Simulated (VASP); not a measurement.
HoS4:

```
Ho S
1.0
     5.39275    0.00000    0.00000
    -2.69637    4.67026    0.00000
     0.00000    0.00000    4.93102
Ho S
1 4
Direct
  0.00000 0.00000 0.00000
  0.50000 0.00000 0.50000
  0.00000 0.50000 0.50000
  0.50000 0.50000 0.50000
  0.00000 0.00000 0.50000
```

The cell was built from a structure type or drawn by symmetry, and may not be a known phase.

| Quantity | Value |
| --- | --- |
| Program | VASP 6.6.1 |
| Task | relaxation of cell and atoms |
| Functional | PBE |
| Potentials or basis | VASP PAW PBE potentials, release 64 (Ho_3, S), 4f in core |
| Cutoff | 500 eV |
| k mesh | 6 × 6 × 4 |
| Occupations | gaussian, width 0.1 eV |
| Spin | no spin polarisation |

At the start: pressure 0.7 GPa; volume 24.84 Å³/atom.

**Question.** How do energy, volume and symmetry change on relaxing?

**Answer.** Over 4 steps the energy falls by 2.1 meV/atom and the volume is 25.27 Å³/atom (+1.8 %); space group P6/mmm (No. 191, to 0.1 Å) before and after.

The path:
| step | energy change (eV) | largest force (eV/Å) | pressure (GPa) | volume (Å³) |
| --- | --- | --- | --- | --- |
| 1 | 0.0000 | 0.0000 | 0.69 | 124.19 |
| 2 | -0.0104 | 0.0000 | 0.09 | 126.10 |
| 3 | -0.0105 | 0.0000 | 0.13 | 125.97 |
| 4 | -0.0106 | 0.0000 | -0.08 | 126.37 |

Final structure:
```
Ho S
1.0
     5.44638    0.00000    0.00000
    -2.72319    4.71670    0.00000
     0.00000    0.00000    4.91927
Ho S
1 4
Direct
  0.00000 0.00000 0.00000
  0.50000 0.00000 0.50000
  0.00000 0.50000 0.50000
  0.50000 0.50000 0.50000
  0.00000 0.00000 0.50000
```

Caveat: the run has no spin polarisation.

The PBE cell relaxation behind this (5 atoms in its input) took 3.1 min (wall time) on one MPI rank of AMD EPYC 9R14 (Zen 4). Command: `mpirun -np 1 vasp_std > vasp.out`. The host was shared with other jobs, which can slow a run.
